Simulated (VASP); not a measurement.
# Sc2AlN3 (I4/mmm) in VASP: a series of runs

The runs below take Sc2AlN3 through single point, relaxation of cell and atoms, with PBE.

All numbers are computed with VASP 6.6.1; they aren't measurements. Logs are shortened: lines on timing, memory, paths and dates and some standing lists are left out, and cuts for length are marked.

**1. The cell of the first run**

It takes space group I4/mmm (No. 139, tetragonal). Conventional cell: a = 4.230 Å, b = 4.230 Å, c = 8.445 Å, α = 90.00°, β = 90.00°, γ = 90.00°. Sc (site symmetry -4m2) has 2 N at 2.11 Å within 2.8 Å. Al (site symmetry 4/mmm) has 4 N at 2.12 Å within 2.8 Å. Within 2.8 Å of N (site symmetry mmm) lie 2 Sc at 2.11 Å and 2 Al at 2.12 Å and 2 N at 2.12 Å. N (site symmetry 4/mmm) has 4 N at 2.12 Å within 2.8 Å.

The cell was generated, and may not be a known phase.

**2. Single point, PBE**

INCAR

```
ALGO = Normal
EDIFF = 1E-7
ENCUT = 520
GGA = PE
ISIF = 2
ISMEAR = 0
LASPH = T
LCHARG = F
LREAL = F
LWAVE = F
NBANDS = 29
NELM = 60
PREC = Accurate
SIGMA = 0.1
```

KPOINTS

```
k-points
0
Gamma
  6 6 6
```

POSCAR

```
Sc2AlN3
1.0
   -2.1150227738      2.1150227738      4.2227381567
    2.1150227738     -2.1150227738      4.2227381567
    2.1150227738      2.1150227738     -4.2227381567
Sc Al N
2 1 3
Direct
    0.7500000000      0.2500000000      0.5000000000
    0.2500000000      0.7500000000      0.5000000000
    0.5000000000      0.5000000000      0.0000000000
    0.5000000000      0.0000000000      0.5000000000
    0.0000000000      0.5000000000      0.5000000000
    0.0000000000      0.0000000000      0.0000000000
```

Potentials or basis: VASP PAW PBE potentials, release 64 (Sc_sv, Al, N).

Launch:

```console
$ cat potpaw_PBE.64/Sc_sv/POTCAR potpaw_PBE.64/Al/POTCAR potpaw_PBE.64/N/POTCAR > POTCAR
$ mpirun -np 1 vasp_std > vasp.out
```

OUTCAR:

```text
EDIFF = 1E-7
   ENCUT = 520
   GGA = PE
   ISIF = 2
   ISMEAR = 0
   LASPH = T
   LREAL = F
   NELM = 60
   PREC = Accurate

 ion  position               nearest neighbor table
   1  0.750  0.250  0.500-   4 2.11   5 2.11   3 2.99   3 2.99   3 2.99   3 2.99   2 2.99   2 2.99
                             2 2.99   2 2.99
   2  0.250  0.750  0.500-   4 2.11   5 2.11   3 2.99   3 2.99   3 2.99   3 2.99   1 2.99   1 2.99
                             1 2.99   1 2.99
   3  0.500  0.500  0.000-   4 2.12   5 2.12   4 2.12   5 2.12   2 2.99   1 2.99   1 2.99   2 2.99
                             2 2.99   1 2.99   1 2.99   2 2.99
   4  0.500  0.000  0.500-   1 2.11   2 2.11   3 2.12   3 2.12
   5  0.000  0.500  0.500-   1 2.11   2 2.11   3 2.12   3 2.12
   6  0.000  0.000  0.000-

  LATTYP: Found a body centered tetragonal cell.
 ALAT       =     4.2300455476
 C/A-ratio  =     1.9965450060

  Lattice vectors:

 A1 = (  -2.1150227738,   2.1150227738,   4.2227381567)
 A2 = (   2.1150227738,  -2.1150227738,   4.2227381567)
 A3 = (   2.1150227738,   2.1150227738,  -4.2227381567)

Analysis of symmetry for initial positions (statically):
=====================================================================
 Subroutine PRICEL returns:
 Original cell was already a primitive cell.

 Routine SETGRP: Setting up the symmetry group for a
 body centered tetragonal supercell.

 Subroutine GETGRP returns: Found 16 space group operations
 (whereof 16 operations were pure point group operations)
 out of a pool of 16 trial point group operations.

The static configuration has the point symmetry D_4h.

Analysis of symmetry for dynamics (positions and initial velocities):
=====================================================================
 Subroutine PRICEL returns:
 Original cell was already a primitive cell.

 Routine SETGRP: Setting up the symmetry group for a
 body centered tetragonal supercell.

 Subroutine GETGRP returns: Found 16 space group operations
 (whereof 16 operations were pure point group operations)
 out of a pool of 16 trial point group operations.

The dynamic configuration has the point symmetry D_4h.

 Subroutine INISYM returns: Found 16 space group operations
 (whereof 16 operations are pure point group operations),
 and found     1 'primitive' translations

----------------------------------------------------------------------------------------

                                     Primitive cell

  volume of cell :      75.5587

  direct lattice vectors                    reciprocal lattice vectors
    -2.115022774  2.115022774  4.222738157     0.000000000  0.236404074  0.118406584
     2.115022774 -2.115022774  4.222738157     0.236404074  0.000000000  0.118406584
     2.115022774  2.115022774 -4.222738157     0.236404074  0.236404074  0.000000000

  length of vectors
     5.174761850  5.174761850  5.174761850     0.264399329  0.264399329  0.334325847

  position of ions in fractional coordinates (direct lattice)
     0.750000000  0.250000000  0.500000000
     0.250000000  0.750000000  0.500000000
     0.500000000  0.500000000  0.000000000
     0.500000000  0.000000000  0.500000000
     0.000000000  0.500000000  0.500000000
     0.000000000  0.000000000  0.000000000

  ion indices of the primitive-cell ions
   primitive index   ion index
                 1           1
                 2           2
                 3           3
                 4           4
                 5           5
                 6           6

----------------------------------------------------------------------------------------

 KPOINTS: k-points

Automatic generation of k-mesh.
 Grid dimensions read from file:
 generate k-points for:    6    6    6

 Generating k-lattice:

  Cartesian coordinates                     Fractional coordinates (reciprocal lattice)
     0.000000000  0.039400679  0.019734431     0.166666667  0.000000000  0.000000000
     0.039400679  0.000000000  0.019734431     0.000000000  0.166666667  0.000000000
     0.039400679  0.039400679  0.000000000     0.000000000  0.000000000  0.166666667

  Length of vectors
     0.044066555  0.044066555  0.055720975

  Shift w.r.t. Gamma in fractional coordinates (k-lattice)
     0.000000000  0.000000000  0.000000000

 Subroutine IBZKPT returns following result:
 ===========================================

 Found     30 irreducible k-points:

 Following reciprocal coordinates:
            Coordinates               Weight
  0.000000  0.000000  0.000000      1.000000
  0.166667 -0.000000  0.000000      8.000000
  0.333333  0.000000 -0.000000      8.000000
  0.500000  0.000000  0.000000      4.000000
  0.166667  0.166667  0.000000      8.000000
  0.333333  0.166667 -0.000000     16.000000
[... 16 lines left out ...]
 -0.333333 -0.333333  0.166667      8.000000
 -0.166667 -0.333333  0.166667      8.000000
 [... further k-points ...]
   k-points           NKPTS =     30   k-points in BZ     NKDIM =     30   number of bands    NBANDS=     29
   number of dos      NEDOS =    301   number of ions     NIONS =      6
   total plane-waves  NPLWV =  64000
   dimension x,y,z NGX =    40 NGY =   40 NGZ =   40
   dimension x,y,z NGXF=    80 NGYF=   80 NGZF=   80
   ions per type =               2   1   3
   NGX,Y,Z   is equivalent  to a cutoff of  12.85, 12.85, 12.85 a.u.
   NGXF,Y,Z  is equivalent  to a cutoff of  25.70, 25.70, 25.70 a.u.
 SYSTEM =  unknown system
   PREC   = accura    normal or accurate (medium, high low for compatibility)
   ISTART =      0    job   : 0-new  1-cont  2-samecut
   ICHARG =      2    charge: 1-file 2-atom 10-const
   ISPIN  =      1    spin polarized calculation?
   LNONCOLLINEAR =      F non collinear calculations
   LSORBIT =      F    spin-orbit coupling
   LASPH  =      T    aspherical Exc in radial PAW
   ENCUT  =  520.0 eV  38.22 Ry    6.18 a.u.   9.62  9.62  9.62*2*pi/ulx,y,z
   NELM   =     60;   NELMIN=  2; NELMDL= -5     # of ELM steps
   EDIFF  = 0.1E-06   stopping-criterion for ELM
   LREAL  =      F    real-space projection
   EDIFFG = 0.1E-05   stopping-criterion for IOM
   NSW    =      0    number of steps for IOM
   IBRION =     -1    ionic relax: 0-MD 1-quasi-New 2-CG
   NFREE  =      0    steps in history (QN), initial steepest desc. (CG)
   ISIF   =      2    stress and relaxation
   ISYM   =      2    0-nonsym 1-usesym 2-fastsym
   POTIM  = 0.5000    time-step for ionic-motion
   TEBEG  =    0.0;   TEEND  =   0.0 temperature during run
   PSTRESS=    0.0 pullay stress
   NELECT =      40.0000    total number of electrons
   NUPDOWN=      -1.0000    fix difference up-down
   EMIN   =  10.00;   EMAX   =-10.00  energy-range for DOS
   EFERMI =   0.00;   METHOD = LEGACY
   ISMEAR =     0;   SIGMA  =   0.10  broadening in eV -4-tet -1-fermi 0-gaus
   EFERMI_NEDOS =   21; number of points for ismear=-14 and -15
   IALGO  =     38    algorithm
   IMIX   =      4    mixing-type and parameters
     AMIX     =   0.40;   BMIX     =  1.00
     AMIX_MAG =   1.60;   BMIX_MAG =  1.00
  volume/ion in A,a.u.               =      12.59        84.98
  Fermi-wavevector in a.u.,A,eV,Ry     =   1.324342  2.502643 23.863002  1.753881
  Thomas-Fermi vector in A             =   2.453883
   LORBIT       =      0    0 simple, 1 ext, 2 COOP (PROOUT), +10 PAW based schemes
   GGA     = PE    functional components
   LHFCALC =     F    Hartree Fock is set to
   AEXX    =    0.0000 exact exchange contribution
   IVDW    =     0    specifies the selected vdW correction
   LEPSILON=     F    determine dielectric tensor
   LRPA    =     F    only Hartree local field effects (RPA)
 non-spin polarized calculation
 Gauss-broadening in eV      SIGMA  =   0.10
  energy-cutoff  :      520.00
  volume of cell :       75.56
 maximum number of plane-waves:      2055
 NGX is ok and might be reduce to    40

 number of electron      40.0000000 magnetization

 Free energy of the ion-electron system (eV)
  ---------------------------------------------------
  ext. energy  EPLUGINS =         0.00000000
  ---------------------------------------------------
  free energy    TOTEN  =       -39.66750099 eV

  energy without entropy =      -39.63945118  energy(sigma->0) =      -39.65347609

 E-fermi :   6.0265     XC(G=0): -11.1471

 val. band max:        5.9901505367   @ k =   0.3333   0.1667  -0.0000
 cond. band min:       6.0329546130   @ k =  -0.1667   0.5000   0.1667
 fundamental gap:      0.0428040763
 Fermi energy:         6.0265036129

 k-point     1 :       0.0000    0.0000    0.0000
  band No.  band energies     occupation
      1     -43.2594      2.00000
      2     -43.1438      2.00000
      3     -22.1934      2.00000
      4     -22.1934      2.00000
      5     -21.7986      2.00000
      6     -21.7820      2.00000
[... 21 lines left out ...]
     28      10.1606      0.00000
     29      10.1608      0.00000

 k-point     2 :       0.1667   -0.0000    0.0000
  band No.  band energies     occupation
      1     -43.2516      2.00000
      2     -43.1514      2.00000
      3     -22.1704      2.00000
      4     -22.1667      2.00000
      5     -21.8148      2.00000
      6     -21.8104      2.00000
[... 21 lines left out ...]
     28       9.5321      0.00000
     29       9.7679      0.00000

 k-point     3 :       0.3333    0.0000   -0.0000
  band No.  band energies     occupation
      1     -43.2302      2.00000
      2     -43.1723      2.00000
      3     -22.1047      2.00000
      4     -22.0931      2.00000
      5     -21.9000      2.00000
      6     -21.8875      2.00000
[... 638 lines left out ...]
      5     -21.9047      2.00000
      6     -21.8456      2.00000
[... 21 lines left out ...]
     28       9.5105      0.00000
     29       9.8660      0.00000

 k-point    24 :      -0.1667   -0.3333    0.1667
  band No.  band energies     occupation
      1     -43.2510      2.00000
      2     -43.1519      2.00000
      3     -22.1723      2.00000
      4     -22.1685      2.00000
      5     -21.8335      2.00000
      6     -21.8133      2.00000
[... 21 lines left out ...]
     28       9.7586      0.00000
     29       9.8241      0.00000

 [... further k-points ...]

------------------------ aborting loop because EDIFF is reached ----------------------------------------

  FORCE on cell =-STRESS in cart. coord.  units (eV):
  Direction    XX          YY          ZZ          XY          YZ          ZX
  --------------------------------------------------------------------------------------
  -------------------------------------------------------------------------------------
  Total       -0.0346413     -0.0346413      0.5257739      0.0000000     -0.0000000      0.0000000
  in kB       -0.7345493     -0.7345493     11.1487293      0.0000000     -0.0000000      0.0000000
  external PRESSURE =       3.2265436 kB  Pullay stress =       0.0000000 kB

 VOLUME and BASIS-vectors are now :
 -----------------------------------------------------------------------------
  energy-cutoff  :      520.00
  volume of cell :       75.56
      direct lattice vectors                 reciprocal lattice vectors
    -2.115022774  2.115022774  4.222738157     0.000000000  0.236404074  0.118406584
     2.115022774 -2.115022774  4.222738157     0.236404074  0.000000000  0.118406584
     2.115022774  2.115022774 -4.222738157     0.236404074  0.236404074  0.000000000

 POSITION                                       TOTAL-FORCE (eV/Angst)
 -----------------------------------------------------------------------------------
      0.00000      2.11502      2.11137         0.000000     -0.000000      0.000000
      2.11502      0.00000      2.11137        -0.000000      0.000000     -0.000000
      0.00000      0.00000      4.22274        -0.000000      0.000000      0.000000
      0.00000      2.11502      0.00000        -0.000000      0.000000      0.000000
      2.11502      0.00000      0.00000        -0.000000      0.000000      0.000000
      0.00000      0.00000      0.00000        -0.000000      0.000000      0.000000
 -----------------------------------------------------------------------------------
    total drift:                                0.000000      0.000000     -0.000000

  FREE ENERGIE OF THE ION-ELECTRON SYSTEM (eV)
  ---------------------------------------------------
  free  energy   TOTEN  =       -39.6675009947 eV

  energy  without entropy=      -39.6394511781  energy(sigma->0) =      -39.65347609
```

Wall time 89 s (1 thread of Intel Xeon Platinum 8488C (Sapphire Rapids), shared host); peak memory 0.27 GiB.

What came out:

```
Free energy            : -39.6675 eV
Pressure               : 0.3 GPa
Band gap on the k mesh : zero (bands 20 and 21 overlap by 1.26 eV)
```

Levels at points of the mesh, in eV from the Fermi level:
```csv
k point,band 17,band 18,band 19,band 20,band 21,band 22,band 23,band 24
"(0.00, 0.00, 0.00)",-2.98,-2.98,-2.70,-0.25,1.07,2.78,2.78,2.91
"(0.50, 0.00, 0.00)",-1.92,-1.24,-1.15,-0.72,0.67,1.17,1.35,2.13
"(0.50, 0.50, 0.00)",-1.38,-1.33,-1.07,-0.98,-0.72,-0.24,0.41,1.73
"(0.50, 0.50, 0.50)",-2.59,-2.32,-1.36,-0.24,-0.09,0.76,0.76,2.12
```

**3. Single point, PBE**

This run uses another cell than the first one, of 15.93 Å³/atom.

INCAR

```
SYSTEM = Sc2AlN3
ALGO = Normal ; EDIFF = 1E-7
ENCUT = 520 ; GGA = PE
ISIF = 2 ; ISMEAR = 0
LASPH = .True. ; LCHARG = .True.
LELF = .True. ; LREAL = .False.
LVHAR = .True. ; LWAVE = .False.
NBANDS = 29 ; NELM = 100
PREC = Accurate ; SIGMA = 0.1
```

KPOINTS

```
k-points
0
Gamma
  6 6 6
  0 0 0
```

POSCAR, as its differences from that of step 2:

```diff
@@ -2,5 +2,5 @@
 1.0
-   -2.1150227738      2.1150227738      4.2227381567
-    2.1150227738     -2.1150227738      4.2227381567
-    2.1150227738      2.1150227738     -4.2227381567
+   -2.5235715600      2.5235715600      3.7532666100
+    2.5235715600     -2.5235715600      3.7532666100
+    2.5235715600      2.5235715600     -3.7532666100
 Sc Al N
```

Potentials or basis: VASP PAW PBE potentials, release 64 (Sc_sv, Al, N).

Launch:

```console
$ cat potpaw_PBE.64/Sc_sv/POTCAR potpaw_PBE.64/Al/POTCAR potpaw_PBE.64/N/POTCAR > POTCAR
$ mpirun -np 1 vasp_std > vasp.out
```

It took 99 s on 1 thread of Intel Xeon Platinum 8488C (Sapphire Rapids), shared host; peak memory 0.28 GiB.

Results (log left out):

```
Free energy            : -36.4165 eV
Pressure               : 6.9 GPa
Band gap on the k mesh : zero (bands 20 and 21 overlap by 1.18 eV)
```

Stress tensor (GPa, compression positive):
```
-11.66   0.00   0.00
  0.00 -11.66   0.00
  0.00   0.00  44.01
```

Levels at points of the mesh, in eV from the Fermi level:
```tsv
k point	band 17	band 18	band 19	band 20	band 21	band 22	band 23	band 24
(0.00, 0.00, 0.00)	-2.42	-2.21	-0.95	0.57	1.34	1.34	1.44	2.73
(0.50, 0.00, 0.00)	-2.08	-1.93	-1.00	-0.99	0.32	0.97	1.46	1.61
(0.50, 0.50, 0.00)	-1.85	-1.28	-1.01	-0.13	0.08	0.30	0.75	1.21
(0.50, 0.50, 0.50)	-3.14	-3.00	0.09	0.55	1.05	1.39	1.39	1.92
```

Caveat: the stress differs along the axes, from -12 to 44 GPa.

**4. Single point, PBE**

INCAR

```
SYSTEM = Sc2AlN3
ALGO     = Normal         ! electronic algorithm
EDIFF    = 1E-6           ! SCF threshold, eV
ENCUT    = 520            ! plane-wave cutoff, eV
GGA      = PE             ! functional
ISIF     = 2              ! what is computed and relaxed
ISMEAR   = 0              ! smearing method
LASPH    = .True.         ! aspherical terms in the spheres
LCHARG   = .True.         ! write CHGCAR
LELF     = .True.         ! ELF
LREAL    = .False.        ! projectors in reciprocal space
LVHAR    = .True.       
LWAVE    = .False.        ! write WAVECAR
NBANDS   = 29             ! bands
NELM     = 60             ! most SCF steps
PREC     = Accurate       ! precision mode
SIGMA    = 0.1            ! smearing width, eV
```

KPOINTS

```
k-points
0
Gamma
  12 12 12
  0 0 0
```

POSCAR, as its differences from that of step 3:

```diff
@@ -2,5 +2,5 @@
 1.0
-   -2.5235715600      2.5235715600      3.7532666100
-    2.5235715600     -2.5235715600      3.7532666100
-    2.5235715600      2.5235715600     -3.7532666100
+   -2.1104798874      2.1104798874      4.2343740415
+    2.1104798874     -2.1104798874      4.2343740415
+    2.1104798874      2.1104798874     -4.2343740415
 Sc Al N
```

Launch:

```console
$ cat potpaw_PBE.64/Sc_sv/POTCAR potpaw_PBE.64/Al/POTCAR potpaw_PBE.64/N/POTCAR > POTCAR
$ mpirun -np 1 vasp_std > vasp.out
```

Wall time 7.5 min (1 thread of Intel Xeon Platinum 8488C (Sapphire Rapids), shared host); peak memory 0.47 GiB.

It converged, with:

```
Free energy            : -39.6098 eV
Pressure               : 0.3 GPa
Band gap on the k mesh : zero (bands 20 and 21 overlap by 1.31 eV)
```

Stress tensor (GPa, compression positive):
```
-0.09  0.00  0.00
 0.00 -0.09  0.00
 0.00  0.00  1.01
```

Levels at points of the mesh, in eV from the Fermi level:
| k point | band 16 | band 17 | band 18 | band 19 | band 20 | band 21 | band 22 | band 23 | band 24 | band 25 |
| --- | --- | --- | --- | --- | --- | --- | --- | --- | --- | --- |
| (0.00, 0.00, 0.00) | -3.61 | -3.04 | -3.04 | -2.71 | -0.25 | 1.02 | 2.74 | 2.74 | 2.89 | 2.98 |
| (0.50, 0.00, 0.00) | -3.86 | -1.94 | -1.28 | -1.15 | -0.80 | 0.63 | 1.18 | 1.36 | 2.14 | 2.44 |
| (0.50, 0.50, 0.00) | -2.15 | -1.40 | -1.37 | -1.11 | -1.04 | -0.81 | -0.24 | 0.36 | 1.71 | 2.35 |
| (0.50, 0.50, 0.50) | -3.35 | -2.59 | -2.32 | -1.42 | -0.31 | -0.10 | 0.75 | 0.75 | 2.10 | 3.50 |

(Continued in part 2 of 2.)

The gap in the log of VASP goes by the Fermi energy; the results here count the filled bands.